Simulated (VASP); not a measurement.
# TiN (Fm-3m) in VASP: relaxation of cell and atoms with LDA

Aim: the relaxation of cell and atoms of TiN with LDA.

All numbers are computed with VASP 6.6.1; they aren't measurements. Logs are shortened: lines on timing, memory, paths and dates and some standing lists are left out, and cuts for length are marked.

## Step 1: The cell of the first run

Symmetry: Fm-3m, No. 225, cubic system. The conventional cell has a = 4.173 Å, b = 4.173 Å, c = 4.173 Å, α = 90.00°, β = 90.00°, γ = 90.00°. Within 2.8 Å of Ti (site symmetry m-3m) lie 6 N at 2.09 Å. N (site symmetry m-3m) has 6 Ti at 2.09 Å within 2.8 Å.

## Step 2: Relaxation of cell and atoms, LDA

INCAR

```
ALGO = Normal
EDIFF = 1E-7
EDIFFG = -0.002
ENCUT = 600
GGA = CA
GGA_COMPAT = False
IBRION = 2
ISIF = 3
ISMEAR = 0
LASPH = True
LCHARG = False
LREAL = False
LWAVE = False
NELM = 120
NELMIN = 4
NSW = 100
PREC = Accurate
SIGMA = 0.1
```

KPOINTS

```
k-points
0
Gamma
  18 18 18
```

POSCAR

```
TiN
1.0
    0.0000000000      2.0864398250      2.0864398250
    2.0864398250      0.0000000000      2.0864398250
    2.0864398250      2.0864398250      0.0000000000
Ti N
1 1
Direct
    0.0000000000      0.0000000000      0.0000000000
    0.5000000000      0.5000000000      0.5000000000
```

Potentials or basis: VASP PAW LDA potentials, release 64 (Ti_sv, N).

On the command line:

```sh
$ cat potpaw_LDA.64/Ti_sv/POTCAR potpaw_LDA.64/N/POTCAR > POTCAR
$ mpirun -np 1 vasp_std > vasp.out
```

OUTCAR:

```text
EDIFF = 1E-7
   EDIFFG = -0.002
   ENCUT = 600
   GGA = CA
   IBRION = 2
   ISIF = 3
   ISMEAR = 0
   LASPH = True
   LREAL = False
   NELM = 120
   NELMIN = 4
   NSW = 100
   PREC = Accurate

 ion  position               nearest neighbor table
   1  0.000  0.000  0.000-   2 2.09   2 2.09   2 2.09   2 2.09   2 2.09   2 2.09
   2  0.500  0.500  0.500-   1 2.09   1 2.09   1 2.09   1 2.09   1 2.09   1 2.09

  LATTYP: Found a face centered cubic cell.
 ALAT       =     4.1728796500

  Lattice vectors:

 A1 = (   0.0000000000,   2.0864398250,   2.0864398250)
 A2 = (   2.0864398250,   0.0000000000,   2.0864398250)
 A3 = (   2.0864398250,   2.0864398250,   0.0000000000)

Analysis of symmetry for initial positions (statically):
=====================================================================
 Subroutine PRICEL returns:
 Original cell was already a primitive cell.

 Routine SETGRP: Setting up the symmetry group for a
 face centered cubic supercell.

 Subroutine GETGRP returns: Found 48 space group operations
 (whereof 48 operations were pure point group operations)
 out of a pool of 48 trial point group operations.

The static configuration has the point symmetry O_h .

Analysis of symmetry for dynamics (positions and initial velocities):
=====================================================================
 Subroutine PRICEL returns:
 Original cell was already a primitive cell.

 Routine SETGRP: Setting up the symmetry group for a
 face centered cubic supercell.

 Subroutine GETGRP returns: Found 48 space group operations
 (whereof 48 operations were pure point group operations)
 out of a pool of 48 trial point group operations.

The dynamic configuration has the point symmetry O_h .

 Subroutine INISYM returns: Found 48 space group operations
 (whereof 48 operations are pure point group operations),
 and found     1 'primitive' translations

----------------------------------------------------------------------------------------

                                     Primitive cell

  volume of cell :      18.1655

  direct lattice vectors                    reciprocal lattice vectors
     0.000000000  2.086439825  2.086439825    -0.239642665  0.239642665  0.239642665
     2.086439825  0.000000000  2.086439825     0.239642665 -0.239642665  0.239642665
     2.086439825  2.086439825  0.000000000     0.239642665  0.239642665 -0.239642665

  length of vectors
     2.950671498  2.950671498  2.950671498     0.415073271  0.415073271  0.415073271
[... 102 lines left out ...]
  volume/ion in A,a.u.               =       9.08        61.29
  Fermi-wavevector in a.u.,A,eV,Ry     =   1.601309  3.026036 34.887951  2.564192
  Thomas-Fermi vector in A             =   2.698308
   LORBIT       =      0    0 simple, 1 ext, 2 COOP (PROOUT), +10 PAW based schemes
   GGA     = CA    functional components
   LHFCALC =     F    Hartree Fock is set to
   AEXX    =    0.0000 exact exchange contribution
   IVDW    =     0    specifies the selected vdW correction
   LEPSILON=     F    determine dielectric tensor
   LRPA    =     F    only Hartree local field effects (RPA)
 conjugate gradient relaxation of ions
 non-spin polarized calculation
 Gauss-broadening in eV      SIGMA  =   0.10
  energy-cutoff  :      600.00
  volume of cell :       18.17
 maximum number of plane-waves:       620
   NGX = 11   NGY = 11   NGZ = 11

--------------------------------------- Ionic step        1  -------------------------------------------

 number of electron      16.9999996 magnetization

 Free energy of the ion-electron system (eV)
  ---------------------------------------------------
  ext. energy  EPLUGINS =         0.00000000
  ---------------------------------------------------
  free energy    TOTEN  =       -21.67374423 eV

  energy without entropy =      -21.66988962  energy(sigma->0) =      -21.67181692

------------------------ aborting loop because EDIFF is reached ----------------------------------------

  FORCE on cell =-STRESS in cart. coord.  units (eV):
  Direction    XX          YY          ZZ          XY          YZ          ZX
  --------------------------------------------------------------------------------------
  -------------------------------------------------------------------------------------
  Total        0.0814054      0.0814054      0.0814054      0.0000000      0.0000000     -0.0000000
  in kB        7.1798677      7.1798677      7.1798677      0.0000000      0.0000000     -0.0000000
  external PRESSURE =       7.1798677 kB  Pullay stress =       0.0000000 kB
[... 59 lines left out ...]
--------------------------------------- Ionic step        3  -------------------------------------------

 number of electron      16.9999996 magnetization

 Free energy of the ion-electron system (eV)
  ---------------------------------------------------
  ext. energy  EPLUGINS =         0.00000000
  ---------------------------------------------------
  free energy    TOTEN  =       -21.67383587 eV

  energy without entropy =      -21.66996786  energy(sigma->0) =      -21.67190187

 E-fermi :  11.8170     XC(G=0): -13.6302

 val. band max:       11.7818460887   @ k =   0.5000   0.2222   0.0000
 cond. band min:      11.8240722614   @ k =   0.1111   0.0556   0.0000
 fundamental gap:      0.0422261727
 Fermi energy:        11.8170259946

 k-point     1 :       0.0000    0.0000    0.0000
  band No.  band energies     occupation
      1     -45.2538      2.00000
      2     -21.5722      2.00000
      3     -21.5722      2.00000
      4     -21.5722      2.00000
      5      -5.2905      2.00000
      6       9.7672      2.00000
      7       9.7672      2.00000
      8       9.7672      2.00000
      9      11.1377      2.00000
     10      11.1377      2.00000
     11      11.1377      2.00000
     12      12.4231      0.00000
[... 331 lines left out ...]
 k-point    24 :      -0.2222    0.0556    0.0000
  band No.  band energies     occupation
      1     -45.1918      2.00000
      2     -21.9592      2.00000
      3     -21.6305      2.00000
      4     -21.5934      2.00000
      5      -4.1441      2.00000
      6       6.2145      2.00000
      7       7.2388      2.00000
      8       7.5772      2.00000
      9      12.0551      0.00076
     10      12.2967      0.00000
     11      12.8186      0.00000
     12      14.9700      0.00000

 [... further k-points ...]

------------------------ aborting loop because EDIFF is reached ----------------------------------------

  FORCE on cell =-STRESS in cart. coord.  units (eV):
  Direction    XX          YY          ZZ          XY          YZ          ZX
  --------------------------------------------------------------------------------------
  -------------------------------------------------------------------------------------
  Total       -0.0017360     -0.0017360     -0.0017360      0.0000000      0.0000000      0.0000000
  in kB       -0.1527757     -0.1527757     -0.1527757      0.0000000      0.0000000      0.0000000
  external PRESSURE =      -0.1527757 kB  Pullay stress =       0.0000000 kB
[... 17 lines left out ...]
  FREE ENERGIE OF THE ION-ELECTRON SYSTEM (eV)
  ---------------------------------------------------
  free  energy   TOTEN  =       -21.6738358721 eV

  energy  without entropy=      -21.6699678649  energy(sigma->0) =      -21.67190187

 reached required accuracy - stopping structural energy minimisation
```

OSZICAR:

```text
N       E                     dE             d eps       ncg     rms          rms(c)
DAV:   1     0.149422458363E+03    0.14942E+03   -0.97361E+03  4688   0.187E+03
DAV:   2    -0.134301024457E+02   -0.16285E+03   -0.15599E+03  4896   0.439E+02
DAV:   3    -0.260305918093E+02   -0.12600E+02   -0.12268E+02  5700   0.118E+02
[... 30 lines left out ...]
DAV:   4    -0.216737786091E+02   -0.11766E-04   -0.40964E-04  5324   0.235E-01    0.306E-02
DAV:   5    -0.216738046714E+02   -0.26062E-04   -0.43799E-05  6752   0.648E-02    0.210E-02
DAV:   6    -0.216738227828E+02   -0.18111E-04   -0.18472E-05  5372   0.336E-02    0.194E-02
DAV:   7    -0.216738355223E+02   -0.12739E-04   -0.27718E-05  7484   0.485E-02    0.154E-03
DAV:   8    -0.216738358784E+02   -0.35613E-06   -0.10634E-06  6376   0.945E-03    0.166E-03
DAV:   9    -0.216738358721E+02    0.62464E-08   -0.48387E-08  2940   0.265E-03
   3 F= -.21673836E+02 E0= -.21671902E+02  d E =-.916430E-04
```

Run time: 74 s. Hardware: 1 thread of Intel Xeon 8481C, shared host; peak memory 0.18 GiB.

Results:

| Item | Value |
| --- | --- |
| Free energy | -21.6738 eV |
| Relaxed volume | 9.10 Å³/atom |
| Relaxed cell | a = 2.953 Å, b = 2.953 Å, c = 2.953 Å, α = 60.00°, β = 60.00°, γ = 60.00° |
| Space group after relaxing (to 0.1 Å) | Fm-3m (No. 225) |
| Energy gained by relaxing | 0.0 meV/atom |
| Ionic steps | 3 |
| Pressure after relaxing | 0.0 GPa |
| Band gap on the k mesh | zero (an odd number of electrons rules out a gap without spin polarisation) |

Final structure:
```yaml
crystal:
  lattice:
    - [0.00000, 2.08798, 2.08798]
    - [2.08798, 0.00000, 2.08798]
    - [2.08798, 2.08798, 0.00000]
  atoms:
    - { symbol: Ti, position: [0.00000, 0.00000, 0.00000] }
    - { symbol: N, position: [0.50000, 0.50000, 0.50000] }
```

Caveat: an odd number of electrons without spin polarisation forces a metal; a magnetic or distorted state may lie lower.

The gap in the log of VASP goes by the Fermi energy; the results here count the filled bands.